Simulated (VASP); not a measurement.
Input of a VASP 6.6.1 run:

INCAR

```
SYSTEM = Ag
PREC = Accurate ; ENCUT = 600
EDIFF = 1E-8 ; ISMEAR = -1
SIGMA = 0.15 ; LREAL = .False.
LASPH = .True. ; NELM = 60
ALGO = Fast ; ISIF = 3
LWAVE = .False. ; LCHARG = .False.
NBANDS = 18 ; IBRION = 6
NFREE = 2 ; POTIM = 0.015
NSW = 1
```

File KPOINTS:

```
regular mesh
0
Gamma
  18 18 10
  0 0 0
```

Contents of POSCAR:

```
Ag
1.0
    2.7647321664      0.0000000000      0.0000000000
   -1.3823660832      2.3943282908      0.0000000000
    0.0000000000      0.0000000000      4.5361955434
Ag
2
Direct
    0.3333333333      0.6666666667      0.2500000000
    0.6666666667      0.3333333333      0.7500000000
```

Potentials or basis: VASP PAW LDA potentials, release 64 (Ag).

Command:

```console
$ cat potpaw_LDA.64/Ag/POTCAR > POTCAR
$ mpirun -np 1 vasp_std > vasp.out
```

Problem. What does it give for the Voigt bulk modulus?

Solution. 198 GPa.

Problem. Estimate the highest phonon frequency at Γ.

Solution. 222 cm⁻¹.

Phonon frequencies in cm⁻¹ (negative: imaginary):
| q point | frequencies |
| --- | --- |
| (0.000, 0.000, 0.000) | 0 0 0 85 85 222 |

Pressure term: the cell is under a pressure of 11.2 GPa, the mean of the first three numbers on the first "in kB" line of OUTCAR. VASP's IBRION = 6 tables leave the pressure out of the nine constants of the upper-left block (C11, C12, …, C33). This is a convention, and it matters only for a stressed cell: the moduli and the test of stability need the slopes of stress against strain, which include it. So 11.2 GPa was added to those nine, and the others, such as C44, are unchanged. That makes C11 272 GPa in place of 261, and the Voigt bulk modulus 198 GPa in place of 186.

Caveat: the cell is under stress, which shifts elastic constants.

The LDA elastic-constant run behind this (2 atoms in its input) took 1.8 h on one MPI rank of virtual AMD Turin. The host was shared, so the time is rough.
